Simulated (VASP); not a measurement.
# CoBr (P6/mmm) in VASP: a series of runs

The runs below take CoBr through single point, relaxation of cell and atoms, with PBE.

All numbers are computed with VASP 6.6.1; they aren't measurements. Logs are shortened: lines on timing, memory, paths and dates and some standing lists are left out, and cuts for length are marked.

### Step 1. The cell of the first run

Symmetry: P6/mmm, No. 191, hexagonal system. The conventional cell has a = 3.306 Å, b = 3.306 Å, c = 4.436 Å, α = 90.00°, β = 90.00°, γ = 120.00°. Co (site symmetry 6/mmm) has 2 Br at 2.22 Å within 2.9 Å. Br (site symmetry 6/mmm) has 2 Co at 2.22 Å within 2.9 Å.

### Step 2. Single point, PBE

Contents of INCAR:

```
ALGO     = Normal         # electronic algorithm
EDIFF    = 1E-6           # SCF threshold, eV
ENCUT    = 520            # plane-wave cutoff, eV
GGA      = PE             # functional
ISIF     = 2              # what is computed and relaxed
ISMEAR   = 0              # smearing method
LASPH    = True           # aspherical terms in the spheres
LCHARG   = False          # write CHGCAR
LREAL    = False          # projectors in reciprocal space
LWAVE    = False          # write WAVECAR
NBANDS   = 15             # bands
NELM     = 100            # most SCF steps
PREC     = Accurate       # precision mode
SIGMA    = 0.1            # smearing width, eV
```

Contents of KPOINTS:

```
k-points
0
Gamma
  12 12 10
```

Contents of POSCAR:

```
CoBr
1.0
    3.3059355758      0.0000000000      0.0000000000
   -1.6529677879      2.8630241919      0.0000000000
    0.0000000000      0.0000000000      4.4364053626
Co Br
1 1
Direct
    0.0000000000      0.0000000000      0.0000000000
    0.0000000000      0.0000000000      0.5000000000
```

Potentials or basis: VASP PAW PBE potentials, release 64 (Co, Br).

The run is started by

```
$ cat potpaw_PBE.64/Co/POTCAR potpaw_PBE.64/Br/POTCAR > POTCAR
$ mpirun -np 1 vasp_std > vasp.out
```

OUTCAR:

```text
EDIFF = 1E-6
   ENCUT = 520
   GGA = PE
   ISIF = 2
   ISMEAR = 0
   LASPH = True
   LREAL = False
   NELM = 100
   PREC = Accurate

 ion  position               nearest neighbor table
   1  0.000  0.000  0.000-   2 2.22   2 2.22
   2  0.000  0.000  0.500-   1 2.22   1 2.22

  LATTYP: Found a hexagonal cell.
 ALAT       =     3.3059355758
 C/A-ratio  =     1.3419515477

  Lattice vectors:

 A1 = (   3.3059355758,   0.0000000000,   0.0000000000)
 A2 = (  -1.6529677879,   2.8630241919,   0.0000000000)
 A3 = (   0.0000000000,   0.0000000000,   4.4364053626)

Analysis of symmetry for initial positions (statically):
=====================================================================
 Subroutine PRICEL returns:
 Original cell was already a primitive cell.

 Routine SETGRP: Setting up the symmetry group for a
 hexagonal supercell.

 Subroutine GETGRP returns: Found 24 space group operations
 (whereof 24 operations were pure point group operations)
 out of a pool of 24 trial point group operations.

The static configuration has the point symmetry D_6h.

Analysis of symmetry for dynamics (positions and initial velocities):
=====================================================================
 Subroutine PRICEL returns:
 Original cell was already a primitive cell.

 Routine SETGRP: Setting up the symmetry group for a
 hexagonal supercell.

 Subroutine GETGRP returns: Found 24 space group operations
 (whereof 24 operations were pure point group operations)
 out of a pool of 24 trial point group operations.

The dynamic configuration has the point symmetry D_6h.

 Subroutine INISYM returns: Found 24 space group operations
 (whereof 24 operations are pure point group operations),
 and found     1 'primitive' translations

----------------------------------------------------------------------------------------

                                     Primitive cell

  volume of cell :      41.9905

  direct lattice vectors                    reciprocal lattice vectors
     3.305935576  0.000000000  0.000000000     0.302486233  0.174640508  0.000000000
    -1.652967788  2.863024192  0.000000000     0.000000000  0.349281016  0.000000000
     0.000000000  0.000000000  4.436405363     0.000000000  0.000000000  0.225407716

  length of vectors
     3.305935576  3.305935576  4.436405363     0.349281016  0.349281016  0.225407716

  position of ions in fractional coordinates (direct lattice)
     0.000000000  0.000000000  0.000000000
     0.000000000  0.000000000  0.500000000

  ion indices of the primitive-cell ions
   primitive index   ion index
[... 80 lines left out ...]
   ISIF   =      2    stress and relaxation
   ISYM   =      2    0-nonsym 1-usesym 2-fastsym
   POTIM  = 0.5000    time-step for ionic-motion
   TEBEG  =    0.0;   TEEND  =   0.0 temperature during run
   PSTRESS=    0.0 pullay stress
   NELECT =      16.0000    total number of electrons
   NUPDOWN=      -1.0000    fix difference up-down
   EMIN   =  10.00;   EMAX   =-10.00  energy-range for DOS
   EFERMI =   0.00;   METHOD = LEGACY
   ISMEAR =     0;   SIGMA  =   0.10  broadening in eV -4-tet -1-fermi 0-gaus
   EFERMI_NEDOS =   21; number of points for ismear=-14 and -15
   IALGO  =     38    algorithm
   IMIX   =      4    mixing-type and parameters
     AMIX     =   0.40;   BMIX     =  1.00
     AMIX_MAG =   1.60;   BMIX_MAG =  1.00
  volume/ion in A,a.u.               =      21.00       141.68
  Fermi-wavevector in a.u.,A,eV,Ry     =   1.186856  2.242832 19.165529  1.408627
  Thomas-Fermi vector in A             =   2.323020
   LORBIT       =      0    0 simple, 1 ext, 2 COOP (PROOUT), +10 PAW based schemes
   GGA     = PE    functional components
   LHFCALC =     F    Hartree Fock is set to
   AEXX    =    0.0000 exact exchange contribution
   IVDW    =     0    specifies the selected vdW correction
   LEPSILON=     F    determine dielectric tensor
   LRPA    =     F    only Hartree local field effects (RPA)
 non-spin polarized calculation
 Gauss-broadening in eV      SIGMA  =   0.10
  energy-cutoff  :      520.00
  volume of cell :       41.99
 maximum number of plane-waves:      1152
 NGX is ok and might be reduce to    28
   NGX = 13   NGY = 13   NGZ = 17

 number of electron      16.0000001 magnetization

 Free energy of the ion-electron system (eV)
  ---------------------------------------------------
  ext. energy  EPLUGINS =         0.00000000
  ---------------------------------------------------
  free energy    TOTEN  =        -6.80550875 eV

  energy without entropy =       -6.77286661  energy(sigma->0) =       -6.78918768

 E-fermi :   4.1231     XC(G=0):  -9.9243

 val. band max:        4.1217211525   @ k =   0.1667   0.1667   0.5000
 cond. band min:       4.1234567411   @ k =   0.1667   0.0000   0.3000
 fundamental gap:      0.0017355886
 Fermi energy:         4.1231493422

 k-point     1 :       0.0000    0.0000    0.0000
  band No.  band energies     occupation
      1     -12.6237      2.00000
      2      -1.2241      2.00000
      3       1.6703      2.00000
      4       3.0778      2.00000
      5       3.0778      2.00000
      6       3.3277      2.00000
      7       3.3277      2.00000
      8       3.6335      2.00000
      9       3.6335      2.00000
     10       4.2751      0.03159
     11      12.0521      0.00000
     12      15.2639      0.00000
     13      15.3316      0.00000
     14      15.3316      0.00000
[... 401 lines left out ...]
      2      -0.7548      2.00000
      3      -0.7258      2.00000
      4       2.0820      2.00000
      5       2.7591      2.00000
      6       3.0192      2.00000
      7       3.4281      2.00000
      8       3.7384      2.00000
      9       4.0663      1.57886
     10       5.8238      0.00000
     11      10.7616      0.00000
     12      11.9614      0.00000
     13      13.3186      0.00000
     14      15.6043      0.00000
     15      17.8184      0.00000

 [... further k-points ...]
[... 5 lines left out ...]
  --------------------------------------------------------------------------------------
  -------------------------------------------------------------------------------------
  Total        0.0326888      0.0326888      0.1051432      0.0000000      0.0000000      0.0000000
  in kB        1.2472645      1.2472645      4.0118156      0.0000000      0.0000000      0.0000000
  external PRESSURE =       2.1687815 kB  Pullay stress =       0.0000000 kB

 VOLUME and BASIS-vectors are now :
 -----------------------------------------------------------------------------
  energy-cutoff  :      520.00
  volume of cell :       41.99
      direct lattice vectors                 reciprocal lattice vectors
     3.305935576  0.000000000  0.000000000     0.302486233  0.174640508  0.000000000
    -1.652967788  2.863024192  0.000000000     0.000000000  0.349281016  0.000000000
     0.000000000  0.000000000  4.436405363     0.000000000  0.000000000  0.225407716

 POSITION                                       TOTAL-FORCE (eV/Angst)
 -----------------------------------------------------------------------------------
      0.00000      0.00000      0.00000        -0.000000      0.000000      0.000000
      0.00000      0.00000      2.21820         0.000000      0.000000      0.000000
 -----------------------------------------------------------------------------------
    total drift:                                0.000000      0.000000     -0.000000

  FREE ENERGIE OF THE ION-ELECTRON SYSTEM (eV)
  ---------------------------------------------------
  free  energy   TOTEN  =        -6.8055087504 eV

  energy  without entropy=       -6.7728666096  energy(sigma->0) =       -6.78918768
```

Wall time 2.4 min (1 thread of Oxide Virtual Turin-like, shared host); peak memory 0.19 GiB.

Results:

```yaml
Free_energy: -6.8055 eV
Pressure: 0.2 GPa
Band_gap_on_the_k_mesh: zero (bands 8 and 9 overlap by 1.30 eV)
```

Stress tensor (GPa, compression positive):
```
0.12 0.00 0.00
0.00 0.12 0.00
0.00 0.00 0.40
```

Levels at points of the mesh, in eV from the Fermi level:
```csv
k point,band 4,band 5,band 6,band 7,band 8,band 9,band 10,band 11,band 12,band 13
"(0.00, 0.00, 0.00)",-1.05,-1.05,-0.80,-0.80,-0.49,-0.49,0.15,7.93,11.14,11.21
"(0.50, 0.00, 0.00)",-2.13,-1.47,-1.28,-0.91,-0.45,0.08,3.84,3.89,7.20,7.82
"(0.00, 0.00, 0.50)",-2.17,-2.17,-0.47,-0.47,0.81,0.81,5.88,6.37,8.43,11.30
"(0.50, 0.00, 0.50)",-2.88,-1.18,-0.25,0.08,0.43,0.64,1.09,6.73,8.40,8.43
```

Caveat: the run has no spin polarisation; semilocal functionals often make such compounds metallic where correlation or magnetic order opens a gap, which also shifts bond lengths.

### Step 3. Relaxation of cell and atoms, PBE

This run uses another cell than the first one, of 23.85 Å³/atom.

Contents of INCAR:

```
  PREC = Accurate
  ENCUT = 600
  EDIFF = 1E-6
  ISMEAR = 0
  SIGMA = 0.1
  LREAL = False
  LASPH = True
  NELM = 80
  ALGO = Normal
  ISIF = 3
  LWAVE = False
  LCHARG = False
  GGA = PE
  IBRION = 2
  NSW = 80
  EDIFFG = -0.01
```

Contents of KPOINTS:

```
Automatic mesh
0
Gamma
  12 12 10
```

Contents of POSCAR:

```
CoBr
1.0
    3.4979561051      0.0000000000      0.0000000000
   -1.7489780525      3.0293188483      0.0000000000
    0.0000000000      0.0000000000      4.5020260000
Co Br
1 1
Direct
    0.0000000000      0.0000000000      0.0000000000
    0.0000000000      0.0000000000      0.5000000000
```

Potentials or basis: VASP PAW PBE potentials, release 64 (Co, Br).

The run is started by

```
$ cat potpaw_PBE.64/Co/POTCAR potpaw_PBE.64/Br/POTCAR > POTCAR
$ mpirun -np 1 vasp_std > vasp.out
```

Wall time 11 min (1 thread of Oxide Virtual Turin-like, shared host); peak memory 0.23 GiB.

The run converged. Its results:

```yaml
Free_energy: -6.8063 eV
Relaxed_volume: 21.09 Å³/atom
Relaxed_cell: a = 3.312 Å, b = 3.312 Å, c = 4.439 Å, α = 90.00°, β = 90.00°, γ = 120.00°
Space_group_after_relaxing_to_0.1_Å: P6/mmm (No. 191)
Energy_gained_by_relaxing: 21.4 meV/atom
Ionic_steps: 12
Pressure_after_relaxing: 0.0 GPa
Band_gap_on_the_k_mesh: zero (bands 8 and 9 overlap by 1.29 eV)
```

Stress tensor (GPa, compression positive):
```
-0.06  0.00  0.00
 0.00 -0.06  0.00
 0.00  0.00  0.05
```

The path:
```tsv
step	energy change (eV)	largest force (eV/Å)	pressure (GPa)	volume (Å³)
1	0.0000	0.0000	-2.94	47.71
2	-0.0002	0.0000	2.12	44.73
3	-0.0204	0.0000	-0.68	46.16
4	-0.0283	0.0000	-0.59	45.27
5	-0.0421	0.0000	-0.01	42.67
6	-0.0426	0.0000	0.18	42.01
7	-0.0426	0.0000	0.22	42.09
8	-0.0425	0.0000	0.10	42.38
9	-0.0426	0.0000	0.05	42.18
10	-0.0425	0.0000	-0.27	42.37
11	-0.0427	0.0000	-0.05	42.24
12	-0.0427	0.0000	-0.02	42.18
```

Final structure:
```cif
data_structure
_symmetry_space_group_name_H-M 'P 1'
_symmetry_Int_Tables_number 1
_cell_length_a 3.3124
_cell_length_b 3.3124
_cell_length_c 4.4390
_cell_angle_alpha 90.000
_cell_angle_beta 90.000
_cell_angle_gamma 120.000
_cell_volume 42.18
loop_
_atom_site_label
_atom_site_type_symbol
_atom_site_fract_x
_atom_site_fract_y
_atom_site_fract_z
_atom_site_occupancy
Co1 Co 0.00000 0.00000 0.00000 1
Br1 Br 0.00000 0.00000 0.50000 1
```

Levels at points of the mesh, in eV from the Fermi level:
| k point | band 6 | band 7 | band 8 | band 9 | band 10 | band 11 |
| --- | --- | --- | --- | --- | --- | --- |
| (0.00, 0.00, 0.00) | -0.79 | -0.79 | -0.49 | -0.49 | 0.16 | 7.90 |
| (0.50, 0.00, 0.00) | -1.27 | -0.91 | -0.45 | 0.08 | 3.85 | 3.87 |
| (0.00, 0.00, 0.50) | -0.47 | -0.47 | 0.80 | 0.80 | 5.87 | 6.35 |
| (0.50, 0.00, 0.50) | -0.24 | 0.08 | 0.43 | 0.64 | 1.11 | 6.74 |

Caveat: the run has no spin polarisation; semilocal functionals often make such compounds metallic where correlation or magnetic order opens a gap, which also shifts bond lengths. Spin polarisation is off, so any magnetic state and its effect on volume and gap are missing.

### Step 4. Single point, PBE, collinear spin, ferromagnetic start

This run uses another cell than the first one, of 23.89 Å³/atom.

Contents of INCAR:

```
  PREC = Accurate
  ENCUT = 520
  EDIFF = 1E-7
  ISMEAR = 0
  SIGMA = 0.1
  LREAL = F
  LASPH = T
  NELM = 150
  ALGO = Fast
  ISIF = 2
  LWAVE = F
  LCHARG = F
  ISPIN = 2
  MAGMOM = 3 0
  LORBIT = 11
  LMAXMIX = 4
  GGA = PE
  NBANDS = 19
```

KPOINTS is that of step 3.

Contents of POSCAR:

```
CoBr
1.0
    3.5047753639      0.0000000000      0.0000000000
   -1.7523876819      3.0352244997      0.0000000000
    0.0000000000      0.0000000000      4.4911406020
Co Br
1 1
Direct
    0.0000000000      0.0000000000      0.0000000000
    0.0000000000      0.0000000000      0.5000000000
```

The run is started by

```
$ cat potpaw_PBE.64/Co/POTCAR potpaw_PBE.64/Br/POTCAR > POTCAR
$ mpirun -np 1 vasp_std > vasp.out
```

It took 5.3 min on 1 thread of Oxide Virtual Turin-like, shared host; peak memory 0.28 GiB.

The run converged. Its results:

| Item | Value |
| --- | --- |
| Free energy | -7.2758 eV |
| Pressure | 0.1 GPa |
| Band gap on the k mesh | zero (filled and empty bands overlap) |
| Net moment | 2.04 μB per cell |
| Site moments | Co +1.94; Br +0.14 μB |
| Valence electrons inside the program's atomic spheres | Co 7.90; Br 4.92 |

Levels at points of the mesh, in eV from the Fermi level:
Spin up:
```tsv
k point	band 5	band 6	band 7	band 8	band 9	band 10	band 11	band 12	band 13	band 14
(0.00, 0.00, 0.00)	-2.27	-2.00	-2.00	-1.70	-1.70	-0.55	7.00	10.43	10.43	10.47
(0.50, 0.00, 0.00)	-2.50	-2.43	-2.34	-1.89	-1.64	2.69	3.63	6.78	7.52	10.02
(0.00, 0.00, 0.50)	-2.94	-1.99	-1.99	-0.35	-0.35	4.94	5.64	8.22	9.69	9.69
(0.50, 0.00, 0.50)	-2.34	-1.64	-1.50	-0.89	-0.74	1.10	6.53	7.23	7.27	9.81
```
Spin down:
| k point | band 3 | band 4 | band 5 | band 6 | band 7 | band 8 | band 9 | band 10 | band 11 | band 12 |
| --- | --- | --- | --- | --- | --- | --- | --- | --- | --- | --- |
| (0.00, 0.00, 0.00) | -2.19 | -1.48 | -1.48 | -0.38 | -0.38 | -0.23 | -0.23 | 0.39 | 7.24 | 10.27 |
| (0.50, 0.00, 0.00) | -4.37 | -2.29 | -0.94 | -0.92 | -0.48 | -0.08 | 0.25 | 3.20 | 3.54 | 7.02 |
| (0.00, 0.00, 0.50) | -2.26 | -2.26 | -1.87 | -0.21 | -0.21 | 0.94 | 0.94 | 5.59 | 5.60 | 8.48 |
| (0.50, 0.00, 0.50) | -5.14 | -2.86 | -0.83 | 0.25 | 0.28 | 0.73 | 0.74 | 0.98 | 6.59 | 7.40 |

Caveat: semilocal functionals often make such compounds metallic where correlation or magnetic order opens a gap, which also shifts bond lengths.

### Step 5. Overview

```tsv
task	spin	cell	cutoff (eV)	gap on the mesh (eV)	pressure (GPa)
single point	off	a = 3.306, b = 3.306, c = 4.436 Å, angles 90.0, 90.0, 120.0°, 2 atoms	520	none	0.2
relaxation of cell and atoms	off	relaxed from a = 3.498, b = 3.498, c = 4.502 Å, angles 90.0, 90.0, 120.0°, 2 atoms	600	none	0.0
single point	collinear, ferromagnetic start	a = 3.505, b = 3.505, c = 4.491 Å, angles 90.0, 90.0, 120.0°, 2 atoms	520	none	0.1
```

Alike in all rows: level PBE; potentials or basis VASP PAW PBE potentials, release 64 (Co, Br); k mesh 12 × 12 × 10; smearing gaussian 0.1 eV.

Caveats: semilocal functionals often make such compounds metallic where correlation or magnetic order opens a gap, which also shifts bond lengths.

Total energies depend on the potentials used, so only differences within one code and one set of settings carry meaning.
